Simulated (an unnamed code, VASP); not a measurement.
**One calculation of ZnS, two programs**

```
CELL_PARAMETERS angstrom
0.00000 2.32576 2.32576
2.32576 0.00000 2.32576
2.32576 2.32576 0.00000
ATOMIC_POSITIONS crystal
Zn 0.00000 0.00000 0.00000
S 0.50000 0.50000 0.50000
```

Alike in both runs: task relaxation of cell and atoms; functional r2SCAN; k mesh 16 × 16 × 16; occupations fermi-dirac, width 0.08 eV; no spin polarisation.

|  | VASP | unnamed code |
| --- | --- | --- |
| version | VASP 6.6.1 | unnamed code |
| potentials or method | VASP PAW PBE potentials, release 64 (Zn, S) | PAW with the unnamed code's default frozen-core files, scalar-relativistic |
| plane-wave cutoff (eV) | 600 | 500 |
| valence electrons in the cell | 18 | 18 |

The unnamed code gave:

| Item | Value |
| --- | --- |
| relaxed volume (Å³/atom) | 16.21 |
| relaxed cell length with the largest relative difference (Å) | 3.579 |

Task: What did VASP give for the same quantities?

Result: Relaxed volume (Å³/atom): 16.25; relaxed cell length with the largest relative difference (Å): 3.582.

VASP's potentials were made for PBE, not for r2SCAN.

Noted on VASP's run: the volume moved by over 15 %.

Cost of the runs:

- unnamed code: 57 s of wall time on 1 thread of an Arm Neoverse V1, started by `dft run input.yaml --threads 1 --pin off --max-ram 2048MiB --backend cpu --events-out ev --progress --plain --runs-dir out`.

Each time is that of a single run on a shared host, so it is rough. The unnamed code's time covers its whole relaxation, of 8 steps. The unnamed code was a development build. These times show the scale of the cost.
